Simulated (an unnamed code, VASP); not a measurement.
# Two plane-wave programs on Pt

Contents of INCAR:

```
  PREC = Accurate
  ENCUT = 600
  EDIFF = 1E-6
  ISMEAR = -1
  SIGMA = 0.1
  LREAL = False
  LASPH = True
  NELM = 80
  ALGO = Normal
  ISIF = 3
  LWAVE = False
  LCHARG = False
  GGA = PE
  IBRION = 2
  NSW = 80
  EDIFFG = -0.01
```

File KPOINTS:

```
regular mesh
0
Gamma
  10 10 10
```

Contents of POSCAR:

```
Pt
1.0
    0.0000000000      2.7314125730      2.7314125730
    2.7314125730      0.0000000000      2.7314125730
    2.7314125730      2.7314125730      0.0000000000
Pt
2
Direct
    0.1250000000      0.1250000000      0.1250000000
    0.8750000000      0.8750000000      0.8750000000
```

Input for the unnamed code:

```yaml
crystal:
  lattice:
    - [0.0, 2.731412573, 2.731412573]
    - [2.731412573, 0.0, 2.731412573]
    - [2.731412573, 2.731412573, 0.0]
  atoms:
    - { symbol: Pt, position: [0.125, 0.125, 0.125] }
    - { symbol: Pt, position: [0.875, 0.875, 0.875] }
hamiltonian:
  xc: pbe
  pseudopotentials:
    kind: paw
    paw:
      Pt: "pseudopotentials/Pt.paw"
basis:
  ecutwfc: 420
  fft_grid_basis: typed
kpoints:
  mp_grid: { grid: [10, 10, 10], shift: [0, 0, 0] }
magnetization:
  spin_polarized: false
scf:
  occupations: { method: fermi_dirac, width: 0.1 }
relax:
  max_steps: 60
  f_tol: 0.01
  cell: {}
output:
  write_density: true
  write_potential: true
  elf: true
  volumetric_format: npy
```

Alike in both runs: task relaxation of cell and atoms; functional PBE; k mesh 10 × 10 × 10; occupations fermi-dirac, width 0.1 eV; no spin polarisation.

|  | VASP | unnamed code |
| --- | --- | --- |
| version | VASP 6.6.1 | unnamed code |
| potentials or method | VASP PAW PBE potentials, release 64 (Pt), cutoff 600 eV | plane waves (420 eV) with PAW, scalar-relativistic |
| valence electrons in the cell | 20 | 36 |

|  | VASP | unnamed code | unnamed code less VASP |
| --- | --- | --- | --- |
| relaxed volume (Å³/atom) | 24.06 | 24.13 | +0.075 |
| relaxed cell length with the largest relative difference (Å) | 4.083 | 4.087 | +0.0042 |

VASP's potentials hold 20 valence electrons a cell and the unnamed code's 36, so a difference there can come from the potentials and not from the codes.

Spin-orbit coupling is off throughout. Noted on VASP's run: the volume moved by over 15 %.

How long it took:

|  | unnamed code | VASP |
| --- | --- | --- |
| wall time | 17 s | not given |
| run on | 1 thread | 1 core |
| processor | Intel Xeon Platinum 8259CL (Skylake/Cascade Lake) | Intel Xeon 8259CL |
| launch command | `dft run input.yaml --threads 1 --pin off --max-ram 3584MiB --backend cpu --events-out ev --progress --plain --runs-dir out` | `mpirun -np 1 vasp_std > vasp.out` |

Each time is that of a single run on a shared host, so it is rough. The unnamed code's time covers its whole relaxation, of 6 steps. The unnamed code was a development build. These times show the scale of the cost.
